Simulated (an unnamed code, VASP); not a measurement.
Yb: VASP beside the unnamed code

```
Yb
1.0
     0.00000    2.60966    2.60966
     2.60966    0.00000    2.60966
     2.60966    2.60966    0.00000
Yb
1
Direct
  0.00000 0.00000 0.00000
```

Alike in both runs: task single point; functional r2SCAN; k mesh 10 × 10 × 10; occupations fermi-dirac, width 1 eV; no spin polarisation.

|  | VASP | unnamed code |
| --- | --- | --- |
| version | VASP 6.6.1 | unnamed code |
| potentials or method | VASP PAW PBE potentials, release 64 (Yb) | plane waves (500 eV) with PAW, scalar-relativistic |
| plane-wave cutoff (eV) | 520 | 500 |
| valence electrons in the cell | 24 | 24 |

VASP gave:

- pressure (GPa): 0.3

**Question.** Estimate the unnamed code's values.

**Answer.** Pressure (GPa): 0.1.

VASP's potentials were made for PBE, not for r2SCAN.

Neither program's run includes spin-orbit coupling.

Time and hardware:

|  | VASP | unnamed code |
| --- | --- | --- |
| wall time | not given | 5.3 s |
| run on | 1 core | 2 threads |
| processor | Intel Xeon 6975P-C (Granite Rapids) | Arm Neoverse V2 |
| launch command | `mpirun -np 1 vasp_std > vasp.out` | `dft run input.yaml --threads 2 --pin off --max-ram 5120MiB --backend cpu --events-out ev --progress --plain --runs-dir out` |

Each run was timed once on a shared host, so it is rough. A time includes anything else that the run computed. The unnamed code was a development build.
